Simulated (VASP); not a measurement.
A run of VASP 6.6.1 is set up as follows.

Contents of INCAR:

```
ALGO = Normal ; EDIFF = 1E-8
ENCUT = 500 ; GGA = CA
GGA_COMPAT = False ; IBRION = 6
ISIF = 3 ; ISMEAR = -1
KPAR = 4 ; LASPH = True
LCHARG = False ; LREAL = False
LWAVE = False ; NBANDS = 21
NELM = 120 ; NFREE = 2
NSW = 1 ; POTIM = 0.015
PREC = Accurate ; SIGMA = 0.1
```

KPOINTS

```
k-points
0
Gamma
  20 20 12
```

The input POSCAR:

```
Ru
1.0
    2.6660821565      0.0000000000      0.0000000000
   -1.3330410782      2.3088948761      0.0000000000
    0.0000000000      0.0000000000      4.2089568548
Ru
2
Direct
    0.3333333333      0.6666666667      0.2500000000
    0.6666666667      0.3333333333      0.7500000000
```

Potentials or basis: VASP PAW LDA potentials, release 64 (Ru_pv).

Run with:

```sh
$ cat potpaw_LDA.64/Ru_pv/POTCAR > POTCAR
$ mpirun -np 4 vasp_std > vasp.out
```

Task: Estimate the Voigt bulk modulus.

Result: 391 GPa.

Task: Predict the highest phonon frequency at Γ.

Result: 282 cm⁻¹.

Elastic tensor in Voigt notation (GPa, in the Cartesian axes of the cell as first typed):
```
695 234 220   0   0   0
234 695 220   0   0   0
220 220 781   0   0   0
  0   0   0 222   0   0
  0   0   0   0 222   0
  0   0   0   0   0 230
```

Pressure term: the cell is under a pressure of 5.1 GPa, the mean of the first three numbers on the first "in kB" line of OUTCAR. By the convention of its IBRION = 6 tables, VASP leaves the pressure out of the nine constants of the upper-left block (C11, C12, …, C33). The slopes of stress against strain, which give the moduli and decide stability, include it. So 5.1 GPa was added to those nine, and the others, such as C44, are unchanged. That makes C11 695 GPa in place of 690, and the Voigt bulk modulus 391 GPa in place of 386.

Caveat: the cell is under stress, which shifts elastic constants.

The LDA elastic-constant run behind this (2 atoms in its input) took 7.5 min of wall time on 4 MPI ranks of Intel Xeon 6975P-C (Granite Rapids). The host was shared with other jobs.
